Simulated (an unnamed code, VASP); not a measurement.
**One calculation of B3N4, two programs**

```
N B
1.0
     5.01078    0.00000    0.00000
    -1.25270    3.37591    0.00000
     0.00000    0.00000   23.44094
N B
8 6
Direct
  0.02252 0.09009 0.17064
  0.52252 0.09009 0.17064
  0.30695 0.22778 0.26105
  0.80695 0.22778 0.26105
  0.08665 0.34663 0.35335
  0.58665 0.34663 0.35335
  0.46871 0.12488 0.52647
  0.46871 0.12488 0.57340
  0.28421 0.13682 0.20075
  0.78421 0.13682 0.20075
  0.06735 0.26942 0.28955
  0.56735 0.26942 0.28955
  0.34371 0.37488 0.38142
  0.84371 0.37488 0.38142
```

Alike in both runs: task single point; functional PBE; dispersion D3(BJ); k mesh 6 × 8 × 1; occupations gaussian, width 0.05 eV; no spin polarisation.

```csv
,VASP,unnamed code
version,VASP 6.6.1,unnamed code
potentials or method,"VASP PAW PBE potentials, release 64 (N, B)","scalar-relativistic, plane waves, PAW"
plane-wave cutoff (eV),520,420
valence electrons in the cell,58,58
```

```tsv
	VASP	unnamed code	unnamed code less VASP
gap on the k mesh at the Fermi level (eV)	none	none	-
rms of the force components (eV/Å)	1.171	1.072	-0.0982
```

A gap of «none» marks a metal or a gap that the smearing closes. The unnamed code's warnings: vacuum below fermi.

Noted on VASP's run: the standard files for N, O and F lose accuracy on very short bonds.

Run times:

- unnamed code: 172 s of wall time on 1 thread of an Arm Neoverse N1, started by `dft run input.yaml --threads 1 --pin off --max-ram 3072MiB --backend cpu --events-out ev --progress --plain --runs-dir out`.

Each time is that of a single run on a shared host, so it is rough. A run may also have computed things that aren't shown. The unnamed code was a development build. These times show the scale of the cost.
